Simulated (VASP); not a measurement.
# B2As3 (P-3m1) in VASP: further runs

Runs on B2As3. Level: PBE. Tasks: single point.

Program: VASP 6.6.1. These are calculated values, not measurements. Logs are shortened: lines on timing, memory, paths and dates and some standing lists are left out, and cuts for length are marked.

### Step 1. The cell of the first run

Symmetry: P-3m1, No. 164, trigonal system. Conventional cell: a = 3.308 Å, b = 3.308 Å, c = 8.027 Å, α = 90.00°, β = 90.00°, γ = 120.00°. B (site symmetry 3m) has 6 As at 2.11 to 2.49 Å within 2.8 Å. As (site symmetry -3m) has 6 B at 2.49 Å and 12 As at 3.14 to 3.31 Å within 3.4 Å. Within 2.8 Å of As (site symmetry 3m) lie 3 B at 2.11 Å.

### Step 2. Single point, PBE

INCAR

```
ALGO = Normal
EDIFF = 1E-6
ENCUT = 520
GGA = PE
ISIF = 2
ISMEAR = 0
LASPH = T
LCHARG = F
LREAL = F
LWAVE = F
NBANDS = 18
NELM = 80
PREC = Accurate
SIGMA = 0.1
```

KPOINTS

```
k-points
0
Gamma
  12 12 8
```

POSCAR

```
B2As3
1.0
    3.3079499928      0.0000000000      0.0000000000
   -1.6539749964      2.8647687282      0.0000000000
    0.0000000000      0.0000000000      8.0273934271
B As
2 3
Direct
    0.3333333333      0.6666666667      0.1998426894
    0.6666666667      0.3333333333      0.8001573106
    0.0000000000      0.0000000000      0.0000000000
    0.3333333333      0.6666666667      0.6889961387
    0.6666666667      0.3333333333      0.3110038613
```

Potentials or basis: VASP PAW PBE potentials, release 64 (B, As).

On the command line:

```console
cat potpaw_PBE.64/B/POTCAR potpaw_PBE.64/As/POTCAR > POTCAR
mpirun -np 1 vasp_std > vasp.out
```

OUTCAR:

```text
EDIFF = 1E-6
   ENCUT = 520
   GGA = PE
   ISIF = 2
   ISMEAR = 0
   LASPH = T
   LREAL = F
   NELM = 80
   PREC = Accurate

 ion  position               nearest neighbor table
   1  0.333  0.667  0.200-   5 2.11   5 2.11   5 2.11   3 2.49   3 2.49   3 2.49
   2  0.667  0.333  0.800-   4 2.11   4 2.11   4 2.11   3 2.49   3 2.49   3 2.49
   3  0.000  0.000  0.000-   1 2.49   2 2.49   1 2.49   2 2.49   2 2.49   1 2.49
   4  0.333  0.667  0.689-   2 2.11   2 2.11   2 2.11
   5  0.667  0.333  0.311-   1 2.11   1 2.11   1 2.11

  LATTYP: Found a hexagonal cell.
 ALAT       =     3.3079499928
 C/A-ratio  =     2.4266973336

  Lattice vectors:

 A1 = (   3.3079499928,   0.0000000000,   0.0000000000)
 A2 = (  -1.6539749964,   2.8647687282,   0.0000000000)
 A3 = (   0.0000000000,   0.0000000000,   8.0273934271)

Analysis of symmetry for initial positions (statically):
=====================================================================
 Subroutine PRICEL returns:
 Original cell was already a primitive cell.

 Routine SETGRP: Setting up the symmetry group for a
 hexagonal supercell.

 Subroutine GETGRP returns: Found 12 space group operations
 (whereof 12 operations were pure point group operations)
 out of a pool of 24 trial point group operations.

The static configuration has the point symmetry D_3d.

Analysis of symmetry for dynamics (positions and initial velocities):
=====================================================================
 Subroutine PRICEL returns:
 Original cell was already a primitive cell.

 Routine SETGRP: Setting up the symmetry group for a
 hexagonal supercell.

 Subroutine GETGRP returns: Found 12 space group operations
 (whereof 12 operations were pure point group operations)
 out of a pool of 24 trial point group operations.

The dynamic configuration has the point symmetry D_3d.

 Subroutine INISYM returns: Found 12 space group operations
 (whereof 12 operations are pure point group operations),
 and found     1 'primitive' translations

----------------------------------------------------------------------------------------

                                     Primitive cell

[... 88 lines left out ...]
   ISTART =      0    job   : 0-new  1-cont  2-samecut
   ICHARG =      2    charge: 1-file 2-atom 10-const
   ISPIN  =      1    spin polarized calculation?
   LNONCOLLINEAR =      F non collinear calculations
   LSORBIT =      F    spin-orbit coupling
   LASPH  =      T    aspherical Exc in radial PAW
   ENCUT  =  520.0 eV  38.22 Ry    6.18 a.u.   6.15  6.15 14.93*2*pi/ulx,y,z
   NELM   =     80;   NELMIN=  2; NELMDL= -5     # of ELM steps
   EDIFF  = 0.1E-05   stopping-criterion for ELM
   LREAL  =      F    real-space projection
   EDIFFG = 0.1E-04   stopping-criterion for IOM
   NSW    =      0    number of steps for IOM
   IBRION =     -1    ionic relax: 0-MD 1-quasi-New 2-CG
   NFREE  =      0    steps in history (QN), initial steepest desc. (CG)
   ISIF   =      2    stress and relaxation
   ISYM   =      2    0-nonsym 1-usesym 2-fastsym
   POTIM  = 0.5000    time-step for ionic-motion
   TEBEG  =    0.0;   TEEND  =   0.0 temperature during run
   PSTRESS=    0.0 pullay stress
   NELECT =      21.0000    total number of electrons
   NUPDOWN=      -1.0000    fix difference up-down
   EMIN   =  10.00;   EMAX   =-10.00  energy-range for DOS
   EFERMI =   0.00;   METHOD = LEGACY
   ISMEAR =     0;   SIGMA  =   0.10  broadening in eV -4-tet -1-fermi 0-gaus
   EFERMI_NEDOS =   21; number of points for ismear=-14 and -15
   IALGO  =     38    algorithm
   IMIX   =      4    mixing-type and parameters
     AMIX     =   0.40;   BMIX     =  1.00
     AMIX_MAG =   1.60;   BMIX_MAG =  1.00
  volume/ion in A,a.u.               =      15.21       102.67
  Fermi-wavevector in a.u.,A,eV,Ry     =   1.065958  2.014369 15.459855  1.136267
  Thomas-Fermi vector in A             =   2.201527
   LORBIT       =      0    0 simple, 1 ext, 2 COOP (PROOUT), +10 PAW based schemes
   GGA     = PE    functional components
   LHFCALC =     F    Hartree Fock is set to
   AEXX    =    0.0000 exact exchange contribution
   IVDW    =     0    specifies the selected vdW correction
   LEPSILON=     F    determine dielectric tensor
   LRPA    =     F    only Hartree local field effects (RPA)
 non-spin polarized calculation
 Gauss-broadening in eV      SIGMA  =   0.10
  energy-cutoff  :      520.00
  volume of cell :       76.07
 maximum number of plane-waves:      2070
 NGX is ok and might be reduce to    28

 number of electron      20.9999999 magnetization

 Free energy of the ion-electron system (eV)
  ---------------------------------------------------
  ext. energy  EPLUGINS =         0.00000000
  ---------------------------------------------------
  free energy    TOTEN  =       -24.71545565 eV

  energy without entropy =      -24.71268546  energy(sigma->0) =      -24.71407055

 E-fermi :   5.7950     XC(G=0): -10.5389

 val. band max:        5.7890229754   @ k =   0.4167   0.0000   0.3750
 cond. band min:       5.8165925019   @ k =  -0.0833   0.4167   0.3750
 fundamental gap:      0.0275695265
 Fermi energy:         5.7950204661

 k-point     1 :       0.0000    0.0000    0.0000
  band No.  band energies     occupation
      1      -9.5745      2.00000
      2      -8.1608      2.00000
      3      -6.1236      2.00000
      4      -0.0311      2.00000
      5       1.8133      2.00000
      6       5.3276      2.00000
[... 481 lines left out ...]
      5       1.9308      2.00000
      6       2.9632      2.00000
[... 10 lines left out ...]
     17      12.0023      0.00000
     18      12.2856      0.00000

 [... further k-points ...]
[... 5 lines left out ...]
  --------------------------------------------------------------------------------------
  -------------------------------------------------------------------------------------
  Total        0.1851528      0.1851528      0.1392136      0.0000000      0.0000000      0.0000000
  in kB        3.8995788      3.8995788      2.9320363      0.0000000      0.0000000      0.0000000
  external PRESSURE =       3.5770646 kB  Pullay stress =       0.0000000 kB

 VOLUME and BASIS-vectors are now :
 -----------------------------------------------------------------------------
  energy-cutoff  :      520.00
  volume of cell :       76.07
      direct lattice vectors                 reciprocal lattice vectors
     3.307949993  0.000000000  0.000000000     0.302302031  0.174534159  0.000000000
    -1.653974996  2.864768728  0.000000000     0.000000000  0.349068318  0.000000000
     0.000000000  0.000000000  8.027393427     0.000000000  0.000000000  0.124573438

 POSITION                                       TOTAL-FORCE (eV/Angst)
 -----------------------------------------------------------------------------------
     -0.00000      1.90985      1.60422         0.000000     -0.000000     -0.038987
      1.65397      0.95492      6.42318         0.000000      0.000000      0.038987
      0.00000      0.00000      0.00000         0.000000      0.000000      0.000000
     -0.00000      1.90985      5.53084        -0.000000     -0.000000     -0.055865
      1.65397      0.95492      2.49655        -0.000000      0.000000      0.055865
 -----------------------------------------------------------------------------------
    total drift:                                0.000000      0.000000     -0.000000

  FREE ENERGIE OF THE ION-ELECTRON SYSTEM (eV)
  ---------------------------------------------------
  free  energy   TOTEN  =       -24.7154556499 eV

  energy  without entropy=      -24.7126854595  energy(sigma->0) =      -24.71407055
```

It took 3.1 min on 1 thread of Intel Xeon Platinum 8375C at 2.90GHz (Ice Lake), shared host; peak memory 0.31 GiB.

What came out:

- Free energy: -24.7155 eV
- Pressure: 0.4 GPa
- Largest force: 0.056 eV/Å
- Band gap on the k mesh: zero (an odd number of electrons rules out a gap without spin polarisation)

Forces in eV/Å, atoms in the order of the input:
```
B    0.000  0.000 -0.039
B    0.000  0.000  0.039
As   0.000  0.000  0.000
As   0.000  0.000 -0.056
As   0.000  0.000  0.056
```

Stress tensor (GPa, compression positive):
```
0.39 0.00 0.00
0.00 0.39 0.00
0.00 0.00 0.29
```

Levels at points of the mesh, in eV from the Fermi level:
```tsv
k point	band 9	band 10	band 11	band 12	band 13	band 14
(0.00, 0.00, 0.00)	-0.36	1.34	1.34	2.17	3.62	4.14
(0.50, 0.00, 0.00)	-2.16	-2.00	-0.44	0.12	1.16	2.68
(0.00, 0.00, 0.50)	-0.37	-0.37	1.30	1.30	3.92	4.13
(0.50, 0.00, 0.50)	-2.86	-2.67	0.21	1.27	1.41	2.47
```

Caveat: this functional lacks dispersion, which binds layers or chains, so the pressure and a relaxed spacing across them are unreliable; an odd number of electrons without spin polarisation forces a metal; a magnetic or distorted state may lie lower.

### Step 3. Single point, PBE

This run uses another cell than the first one, of 15.14 Å³/atom.

INCAR

```
  PREC = Accurate
  ENCUT = 520
  EDIFF = 1E-7
  ISMEAR = 0
  SIGMA = 0.1
  LREAL = F
  LASPH = T
  NELM = 100
  ALGO = Normal
  ISIF = 2
  LWAVE = F
  LCHARG = T
  GGA = PE
  LELF = T
  LVHAR = T
  NBANDS = 18
```

KPOINTS

```
Automatic mesh
0
Gamma
  6 6 4
```

POSCAR

```
B2As3
1.0
    3.3256635175      0.0000000000      0.0000000000
   -1.6628317588      2.8801090906      0.0000000000
    0.0000000000      0.0000000000      7.9057143352
B As
2 3
Direct
    0.3333333333      0.6666666667      0.2031525379
    0.6666666667      0.3333333333      0.7968474621
    0.0000000000      0.0000000000      0.0000000000
    0.3333333333      0.6666666667      0.6870850798
    0.6666666667      0.3333333333      0.3129149202
```

Potentials or basis: VASP PAW PBE potentials, release 64 (B, As).

On the command line:

```console
cat potpaw_PBE.64/B/POTCAR potpaw_PBE.64/As/POTCAR > POTCAR
mpirun -np 1 vasp_std > vasp.out
```

Wall time 37 s (1 thread of Intel Xeon Platinum 8488C (Sapphire Rapids), shared host); peak memory 0.2 GiB.

The run converged. Its results:

- Free energy: -24.7327 eV
- Pressure: 0.4 GPa
- Largest force: 0.065 eV/Å
- Band gap on the k mesh: zero (an odd number of electrons rules out a gap without spin polarisation)

Forces on the atoms (eV/Å):
```
B    0.000  0.000 -0.032
B    0.000  0.000  0.032
As   0.000  0.000  0.000
As   0.000  0.000 -0.065
As   0.000  0.000  0.065
```

Stress tensor (GPa, compression positive):
```
0.33 0.00 0.00
0.00 0.33 0.00
0.00 0.00 0.63
```

Levels at points of the mesh, in eV from the Fermi level:
```csv
k point,band 6,band 7,band 8,band 9,band 10,band 11,band 12,band 13,band 14,band 15
"(0.00, 0.00, 0.00)",-0.40,-0.40,-0.26,-0.26,1.47,1.47,2.59,3.80,4.26,4.26
"(0.50, 0.00, 0.00)",-6.04,-3.36,-2.39,-1.84,-1.69,-0.29,0.34,1.36,2.89,3.07
"(0.00, 0.00, 0.50)",-0.36,-0.36,-0.28,-0.28,-0.14,1.43,1.43,3.98,4.24,4.24
"(0.50, 0.00, 0.50)",-5.48,-3.26,-3.09,-2.65,-2.57,0.43,1.43,1.65,2.78,3.53
```

Caveat: the k points lie up to 0.36 Å⁻¹ apart, too coarse for converged energies and pressures of a metal; this functional lacks dispersion, which binds layers or chains, so the pressure and a relaxed spacing across them are unreliable; an odd number of electrons without spin polarisation forces a metal; a magnetic or distorted state may lie lower.

(Part 1 of 2 ends here.)

The gap in the log of VASP goes by the Fermi energy; the results here count the filled bands.